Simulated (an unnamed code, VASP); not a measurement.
# HC in VASP and in the unnamed code

```
C H
1.0
    12.70486    0.00000    0.00000
     0.00000   13.20486    0.00000
     0.00000    0.00000   13.70486
C H
2 2
Direct
  0.47167 0.52237 0.47267
  0.53471 0.48780 0.52879
  0.41531 0.55321 0.42245
  0.59098 0.45691 0.57906
```

Alike in both runs: functional LDA; k mesh 1 × 1 × 1; occupations gaussian, width 0.005 eV; no spin polarisation.

The unnamed code relaxed the structure, and its values are those at the end. VASP's run is a single point on that final structure, the one shown.

|  | VASP | unnamed code |
| --- | --- | --- |
| version | VASP 6.6.1 | unnamed code |
| potentials or method | VASP PAW LDA potentials, release 64 (C, H) | scalar-relativistic, plane waves, PAW |
| plane-wave cutoff (eV) | 520 | 420 |
| valence electrons in the cell | 10 | 10 |

|  | VASP | unnamed code | unnamed code less VASP |
| --- | --- | --- | --- |
| rms of the force components (eV/Å) | 0.026 | 0.017 | -0.0095 |

LDA's correlation is that of Perdew and Zunger in VASP and of Perdew and Wang (1992) in the unnamed code.

Time and hardware:

- unnamed code: 15 s of wall time on 1 NVIDIA H100 GPU, with 2 threads of an AMD EPYC 7R13 (Zen 3).

Each run was timed once on a host shared with other jobs, which can slow it. The unnamed code's time covers its whole relaxation, of 3 steps. The unnamed code was a development build.
